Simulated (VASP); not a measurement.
A run of VASP 6.6.1:

Contents of INCAR:

```
PREC = Accurate ; ENCUT = 500
EDIFF = 1E-6 ; ISMEAR = 0
SIGMA = 0.02 ; LREAL = False
LASPH = True ; NELM = 120
ALGO = Normal ; ISIF = 2
LWAVE = False ; LCHARG = False
GGA = PE ; NBANDS = 15
GGA_COMPAT = False
```

Contents of KPOINTS:

```
regular mesh
0
Gamma
  6 6 6
```

Contents of POSCAR:

```
CsCl
1.0
    0.0000000000      3.2263867660      3.2263867660
    3.2263867660      0.0000000000      3.2263867660
    3.2263867660      3.2263867660      0.0000000000
Cs Cl
1 1
Direct
    0.0000000000      0.0000000000      0.0000000000
    0.5000000000      0.5000000000      0.5000000000
```

Potentials or basis: VASP PAW PBE potentials, release 64 (Cs_sv, Cl).

The run is started by

```sh
$ cat potpaw_PBE.64/Cs_sv/POTCAR potpaw_PBE.64/Cl/POTCAR > POTCAR
$ mpirun -np 1 vasp_std > vasp.out
```

Hardware: 1 thread of Intel(R) Xeon(R) Platinum 8375C CPU @ 2.90GHz (Ice Lake), on a shared host.

**Question.** How long does it take, and how much memory?

**Answer.** It took 14 s on 1 thread of Intel(R) Xeon(R) Platinum 8375C CPU @ 2.90GHz (Ice Lake), with other jobs on the host, peak memory 0.2 GiB. Counts: scf iterations 13, k points 16.
